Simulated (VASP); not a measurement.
# Li3ZrN2 in VASP: a series of runs, part 3 of 3

VASP 6.6.1. Earlier steps stand in the parts before.

## 5. Single point, PBE

This run uses another cell than the first one, of 10.99 Å³/atom, 1.149 times its volume.

File INCAR:

```
PREC     = Accurate       # precision mode
ENCUT    = 750            # plane-wave cutoff, eV
EDIFF    = 1E-6           # SCF threshold, eV
ISMEAR   = 0              # smearing method
SIGMA    = 0.15           # smearing width, eV
LREAL    = F              # projectors in reciprocal space
LASPH    = T              # aspherical terms in the spheres
NELM     = 120            # most SCF steps
ALGO     = Normal         # electronic algorithm
ISIF     = 2              # what is computed and relaxed
LWAVE    = F              # write WAVECAR
LCHARG   = F              # write CHGCAR
GGA      = PE             # functional
NBANDS   = 24             # bands
GGA_COMPAT= F
```

File KPOINTS:

```
regular mesh
0
Gamma
  3 3 3
```

File POSCAR:

```
Li3ZrN2
1.0
    5.5418228191      0.0000000000      0.0000000000
   -2.7709114095      4.7993593446      0.0000000000
    0.0000000000      0.0000000000      2.4783281868
Li Zr N
3 1 2
Direct
    0.5000000000      0.0000000000      0.0000000000
    0.0000000000      0.5000000000      0.0000000000
    0.5000000000      0.5000000000      0.0000000000
    0.0000000000      0.0000000000      0.0000000000
    0.3333333333      0.6666666667      0.4999498724
    0.6666666667      0.3333333333      0.5000501276
```

Potentials or basis: VASP PAW PBE potentials, release 64 (Li_sv, Zr_sv, N).

Started as:

```sh
cat potpaw_PBE.64/Li_sv/POTCAR potpaw_PBE.64/Zr_sv/POTCAR potpaw_PBE.64/N/POTCAR > POTCAR
mpirun -np 1 vasp_std > vasp.out
```

OUTCAR:

```text
PREC = Accurate
   ENCUT = 750
   EDIFF = 1E-6
   ISMEAR = 0
   LREAL = F
   LASPH = T
   NELM = 120
   ISIF = 2
   GGA = PE

 ion  position               nearest neighbor table
   1  0.500  0.000  0.000-   5 2.02   6 2.02   6 2.02   5 2.02   4 2.77   4 2.77
   2  0.000  0.500  0.000-   5 2.02   6 2.02   6 2.02   5 2.02   4 2.77   4 2.77
   3  0.500  0.500  0.000-   5 2.02   6 2.02   6 2.02   5 2.02   4 2.77   4 2.77
   4  0.000  0.000  0.000-   2 2.77   2 2.77   1 2.77   1 2.77   3 2.77   3 2.77
   5  0.333  0.667  0.500-   1 2.02   2 2.02   3 2.02   1 2.02   2 2.02   3 2.02
   6  0.667  0.333  0.500-   1 2.02   2 2.02   3 2.02   1 2.02   2 2.02   3 2.02

  LATTYP: Found a hexagonal cell.
 ALAT       =     5.5418228191
 C/A-ratio  =     0.4472045151

  Lattice vectors:

 A1 = (   5.5418228191,   0.0000000000,   0.0000000000)
 A2 = (  -2.7709114095,   4.7993593446,   0.0000000000)
 A3 = (   0.0000000000,   0.0000000000,   2.4783281868)

Analysis of symmetry for initial positions (statically):
=====================================================================
 Subroutine PRICEL returns:
 Original cell was already a primitive cell.
[... 165 lines left out ...]
 fundamental gap:      0.1122366898
 Fermi energy:         5.4970811766

 k-point     1 :       0.0000    0.0000    0.0000
  band No.  band energies     occupation
      1     -43.9095      2.00000
      2     -39.1148      2.00000
      3     -39.0755      2.00000
      4     -39.0755      2.00000
      5     -22.0769      2.00000
      6     -22.0769      2.00000
[... 178 lines left out ...]
     23      12.5260      0.00000
     24      15.1013      0.00000

------------------------ aborting loop because EDIFF is reached ----------------------------------------

  FORCE on cell =-STRESS in cart. coord.  units (eV):
  Direction    XX          YY          ZZ          XY          YZ          ZX
  --------------------------------------------------------------------------------------
  -------------------------------------------------------------------------------------
  Total        0.0386230      0.0386230      0.0255271      0.0000000      0.0000000     -0.0000000
  in kB        0.9387761      0.9387761      0.6204641      0.0000000      0.0000000     -0.0000000
  external PRESSURE =       0.8326721 kB  Pullay stress =       0.0000000 kB

 VOLUME and BASIS-vectors are now :
 -----------------------------------------------------------------------------
  energy-cutoff  :      750.00
  volume of cell :       65.92
      direct lattice vectors                 reciprocal lattice vectors
     5.541822819  0.000000000  0.000000000     0.180446043  0.104180572  0.000000000
    -2.770911410  4.799359345  0.000000000     0.000000000  0.208361143  0.000000000
     0.000000000  0.000000000  2.478328187     0.000000000  0.000000000  0.403497812

 POSITION                                       TOTAL-FORCE (eV/Angst)
 -----------------------------------------------------------------------------------
      2.77091      0.00000      0.00000         0.000000      0.000000      0.000000
     -1.38546      2.39968      0.00000         0.000000      0.000000      0.000000
      1.38546      2.39968      0.00000         0.000000      0.000000      0.000000
      0.00000      0.00000      0.00000         0.000000      0.000000      0.000000
     -0.00000      3.19957      1.23904         0.000000      0.000000      0.000454
      2.77091      1.59979      1.23929        -0.000000      0.000000     -0.000454
 -----------------------------------------------------------------------------------
    total drift:                               -0.000000      0.000000     -0.000000

  FREE ENERGIE OF THE ION-ELECTRON SYSTEM (eV)
  ---------------------------------------------------
  free  energy   TOTEN  =       -28.3915743374 eV

  energy  without entropy=      -28.3289173938  energy(sigma->0) =      -28.36024587
```

OSZICAR:

```text
N       E                     dE             d eps       ncg     rms          rms(c)
DAV:   1     0.288869205384E+03    0.28887E+03   -0.18577E+04   336   0.176E+03
DAV:   2    -0.841492583970E+01   -0.29728E+03   -0.27751E+03   384   0.446E+02
DAV:   3    -0.355731591847E+02   -0.27158E+02   -0.26169E+02   568   0.115E+02
DAV:   4    -0.378557967713E+02   -0.22826E+01   -0.22706E+01   504   0.288E+01
DAV:   5    -0.379194662641E+02   -0.63669E-01   -0.63668E-01   496   0.458E+00    0.178E+01
DAV:   6    -0.398005339246E+02   -0.18811E+01   -0.89367E+01   416   0.342E+01    0.230E+01
DAV:   7    -0.286988618067E+02    0.11102E+02   -0.39908E+01   384   0.244E+01    0.833E+00
DAV:   8    -0.288434696566E+02   -0.14461E+00   -0.27435E+00   440   0.763E+00    0.781E+00
DAV:   9    -0.286922354580E+02    0.15123E+00   -0.19970E-01   424   0.237E+00    0.581E+00
DAV:  10    -0.284488549147E+02    0.24338E+00   -0.41820E-01   344   0.406E+00    0.236E+00
DAV:  11    -0.284165805536E+02    0.32274E-01   -0.65754E-02   504   0.167E+00    0.193E+00
DAV:  12    -0.283989945398E+02    0.17586E-01   -0.15548E-02   424   0.903E-01    0.111E+00
DAV:  13    -0.283922096799E+02    0.67849E-02   -0.12905E-02   472   0.771E-01    0.358E-01
DAV:  14    -0.283917313950E+02    0.47828E-03   -0.10373E-03   448   0.223E-01    0.161E-01
DAV:  15    -0.283915734722E+02    0.15792E-03   -0.59623E-04   408   0.168E-01    0.149E-02
DAV:  16    -0.283915746171E+02   -0.11449E-05   -0.25408E-05   544   0.342E-02    0.576E-03
DAV:  17    -0.283915743374E+02    0.27966E-06   -0.73492E-07   312   0.692E-03
   1 F= -.28391574E+02 E0= -.28360246E+02  d E =-.626569E-01
```

Run time: 47 s. Hardware: 1 thread of Intel Xeon 8259CL, shared host; peak memory 0.24 GiB.

Results:

* Free energy: -28.3916 eV
* Pressure: 0.1 GPa

Caveat: the k points lie up to 0.85 Å⁻¹ apart.

## 6. Single point, PBE

This run uses another cell than the first one, of 13.83 Å³/atom, 1.446 times its volume.

File INCAR:

```
SYSTEM = Li3ZrN2
PREC = Accurate
ENCUT = 750
EDIFF = 1E-6
ISMEAR = 0
SIGMA = 0.15
LREAL = .False.
LASPH = .True.
NELM = 120
ALGO = Normal
ISIF = 2
LWAVE = .False.
LCHARG = .True.
GGA = PE
LELF = .True.
LVHAR = .True.
NBANDS = 24
GGA_COMPAT = .False.
```

File KPOINTS:

```
regular mesh
0
Gamma
  3 3 2
  0 0 0
```

File POSCAR:

```
Li3ZrN2
1.0
    3.9730807071     -0.0000000028      0.0000000000
   -1.9865403512      3.4407888250      0.0000000000
    0.0000000000      0.0000000000      6.0691851672
Li Zr N
3 1 2
Direct
    0.5000000000      0.0000000000      0.5000000000
    0.0000000000      0.5000000000      0.5000000000
    0.5000000000      0.5000000000      0.5000000000
    0.0000000000      0.0000000000      0.0000000000
    0.0000000000      0.0000000000      0.6708577838
    0.0000000000      0.0000000000      0.3291422162
```

Potentials or basis: VASP PAW PBE potentials, release 64 (Li_sv, Zr_sv, N).

Started as:

```sh
cat potpaw_PBE.64/Li_sv/POTCAR potpaw_PBE.64/Zr_sv/POTCAR potpaw_PBE.64/N/POTCAR > POTCAR
mpirun -np 1 vasp_std > vasp.out
```

Wall time 45 s (1 thread of Intel Xeon 8259CL, shared host); peak memory 0.25 GiB.

It converged, with:

```
Free energy   : -28.6986 eV
Pressure      : 0.1 GPa
Largest force : 0.049 eV/Å
```

Forces in eV/Å, atoms in the order of the input:
```
Li   0.000  0.000  0.000
Li   0.000  0.000  0.000
Li   0.000  0.000  0.000
Zr   0.000  0.000  0.000
N    0.000  0.000 -0.049
N    0.000  0.000  0.049
```

Stress tensor (GPa, compression positive):
```
-0.29  0.00  0.00
 0.00 -0.29  0.00
 0.00  0.00  0.92
```

Levels at points of the mesh, in eV from the Fermi level:
```csv
k point,band 13,band 14,band 15,band 16,band 17,band 18
"(0.00, 0.00, 0.00)",-3.20,-2.63,-2.63,0.43,0.43,0.68
"(0.00, 0.00, 0.50)",-3.26,-1.62,-1.62,-1.33,0.42,0.42
```

Caveat: the k points lie up to 0.61 Å⁻¹ apart.

## 7. Single point, PBE

This run uses another cell than the first one, of 14.05 Å³/atom, 1.470 times its volume.

File INCAR:

```
SYSTEM = Li3ZrN2
PREC = Accurate
ENCUT = 750
EDIFF = 1E-6
ISMEAR = 0
SIGMA = 0.15
LREAL = .FALSE.
LASPH = .TRUE.
NELM = 120
ALGO = Normal
ISIF = 2
LWAVE = .FALSE.
LCHARG = .TRUE.
GGA = PE
LELF = .TRUE.
LVHAR = .TRUE.
NBANDS = 24
GGA_COMPAT = .FALSE.
```

File KPOINTS:

```
Automatic mesh
0
G
  3 3 3
  0 0 0
```

File POSCAR:

```
Li3ZrN2
1.0
    6.1313965564      0.0000000000      0.0000000000
   -3.0656982782      5.3099451785      0.0000000000
    0.0000000000      0.0000000000      2.5897172386
Li Zr N
3 1 2
Direct
    0.5000000000      0.0000000000      0.0000000000
    0.0000000000      0.5000000000      0.0000000000
    0.5000000000      0.5000000000      0.0000000000
    0.0000000000      0.0000000000      0.0000000000
    0.3333333333      0.6666666667      0.0000000000
    0.6666666667      0.3333333333      0.0000000000
```

Started as:

```sh
cat potpaw_PBE.64/Li_sv/POTCAR potpaw_PBE.64/Zr_sv/POTCAR potpaw_PBE.64/N/POTCAR > POTCAR
mpirun -np 1 vasp_std > vasp.out
```

Wall time 52 s (1 thread of Intel Xeon 8259CL, shared host); peak memory 0.26 GiB.

Results (log left out):

```yaml
Free_energy: -26.1070 eV
Pressure: -0.2 GPa
```

Stress tensor (GPa, compression positive):
```
-0.29  0.00  0.00
 0.00 -0.29  0.00
 0.00  0.00 -0.10
```

Levels at points of the mesh, in eV from the Fermi level:
| k point | band 11 | band 12 | band 13 | band 14 | band 15 | band 16 | band 17 | band 18 | band 19 | band 20 |
| --- | --- | --- | --- | --- | --- | --- | --- | --- | --- | --- |
| (0.00, 0.00, 0.00) | -2.25 | -2.22 | -1.97 | -1.97 | -0.59 | 1.40 | 1.40 | 2.44 | 2.64 | 2.98 |

Caveat: the k points lie up to 0.81 Å⁻¹ apart.

## 8. Overview

```tsv
cell	k mesh	gap on the mesh (eV)	pressure (GPa)	largest force (eV/Å)
a = 4.469, b = 4.469, c = 3.317 Å, angles 90.0, 90.0, 120.0°, 6 atoms	3 × 3 × 3	none	-0.2	0.06
a = 4.470, b = 4.470, c = 3.324 Å, angles 90.0, 90.0, 120.0°, 6 atoms	3 × 3 × 3	none	-0.4	0.04
a = 5.541, b = 5.541, c = 2.478 Å, angles 90.0, 90.0, 120.0°, 6 atoms	3 × 3 × 3	none	0.1	-
a = 5.542, b = 5.542, c = 2.478 Å, angles 90.0, 90.0, 120.0°, 6 atoms	3 × 3 × 3	none	0.1	-
a = 3.973, b = 3.973, c = 6.069 Å, angles 90.0, 90.0, 120.0°, 6 atoms	3 × 3 × 2	none	0.1	0.05
a = 6.131, b = 6.131, c = 2.590 Å, angles 90.0, 90.0, 120.0°, 6 atoms	3 × 3 × 3	none	-0.2	-
```

Alike in all rows: task single point; level PBE; potentials or basis VASP PAW PBE potentials, release 64 (Li_sv, Zr_sv, N); no spin polarisation; cutoff (eV) 750; smearing gaussian 0.15 eV.

Caveats: all runs use coarse meshes.

Total energies depend on the potentials used, so only differences within one code and one set of settings carry meaning.
